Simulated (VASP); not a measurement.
Runs of VASP 6.6.1 on LiF. The structure is that of space group C222 (No. 21), or close to it. The cells are those of the table. The cell was generated, and may not be a known phase.

| task | cell | k mesh | cutoff (eV) | smearing | gap on the mesh (eV) |
| --- | --- | --- | --- | --- | --- |
| single point | a = 2.964, b = 2.964, c = 7.363 Å, angles 90.0, 90.0, 120.1°, 6 atoms | 10 × 10 × 4 | 520 | gaussian 0.02 eV | 7.76 |
| single point | a = 2.761, b = 2.761, c = 6.549 Å, angles 90.0, 90.0, 120.0°, 6 atoms | 6 × 6 × 4 | 520 | gaussian 0.1 eV | (a) |
| relaxation of cell and atoms | relaxed from a = 2.761, b = 2.761, c = 6.549 Å, angles 90.0, 90.0, 120.0°, 6 atoms | 6 × 6 × 4 | 600 | gaussian 0.1 eV | 7.81 |
| single point | a = 2.962, b = 2.962, c = 7.356 Å, angles 90.0, 90.0, 120.1°, 6 atoms | 6 × 6 × 4 | 520 | gaussian 0.1 eV | 7.77 |

Alike in all rows: level PBE; potentials or basis VASP PAW PBE potentials, release 64 (Li_sv, F); no spin polarisation.

**Question.** Fill in the values left out.

**Answer.** (a) 9.73.

Caveats: some runs use coarse meshes.

A k mesh can miss the band edges.

Wall times with 6 atoms in the input: PBE single point (3 runs), 51 to 92 s each; PBE cell relaxation, 1.8 min. They ran on one MPI rank of Intel Xeon Platinum 8259CL (Skylake/Cascade Lake). Launch command: `mpirun -np 1 vasp_std > vasp.out`. The times give a sense of scale, and aren't a controlled comparison. The hosts were shared with other jobs, which can slow a run.
